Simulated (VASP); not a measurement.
**Ge: single point with LDA**

Crystal: Ge.

```
Ge
1.0
     4.12021    0.00000    0.00000
     0.00000    5.82685    0.00000
     0.00000    0.00000    3.91472
Ge
4
Direct
  0.00000 0.00318 0.00000
  0.50000 0.24682 0.00000
  0.50000 0.50318 0.50000
  0.00000 0.74682 0.50000
```

* Program: VASP 6.6.1
* Task: single point
* Functional: LDA
* Potentials or basis: VASP PAW LDA potentials, release 64 (Ge_d)
* Cutoff: 500 eV
* k mesh: 10 × 8 × 12
* Occupations: gaussian, width 0.1 eV
* Spin: no spin polarisation
* Dipole correction: no
* Further INCAR settings: ALGO = Normal; EDIFF = 1e-06; NBANDS = 36

The pressure is -3.4 GPa and the band gap on the k mesh is zero (bands 28 and 29 overlap by 0.53 eV).

Stress tensor (GPa, compression positive):
```
-5.54  0.00  0.00
 0.00 -4.69  0.00
 0.00  0.00  0.06
```

Levels at points of the mesh, in eV from the Fermi level:
```tsv
k point	band 25	band 26	band 27	band 28	band 29	band 30	band 31	band 32
(0.00, 0.00, 0.00)	-2.51	-0.55	-0.15	-0.13	0.30	0.46	1.26	2.24
(0.50, 0.00, 0.00)	-3.83	-3.83	-1.09	-1.09	2.30	2.30	4.81	4.81
(0.00, 0.50, 0.00)	-2.12	-2.12	-1.55	-1.55	1.08	1.08	2.62	2.62
(0.50, 0.50, 0.00)	-1.41	-1.41	-1.00	-1.00	0.17	0.17	3.72	3.72
(0.00, 0.00, 0.50)	-3.76	-3.76	-1.50	-1.50	1.59	1.59	4.54	4.54
(0.50, 0.00, 0.50)	-2.99	-2.99	-2.99	-2.99	0.65	0.65	0.65	0.65
(0.00, 0.50, 0.50)	-1.50	-1.50	-1.42	-1.42	-0.28	-0.28	3.58	3.58
(0.50, 0.50, 0.50)	-3.73	-3.73	-3.73	-3.73	3.88	3.88	3.88	3.88
```

Wall time 8.6 min on 1 thread of Oxide Virtual Turin-like Processor (shared host), peak memory 0.47 GiB.

Caveat: the stress differs along the axes, from -6 to 0 GPa; semilocal functionals underestimate gaps, and a narrow one can read as zero.
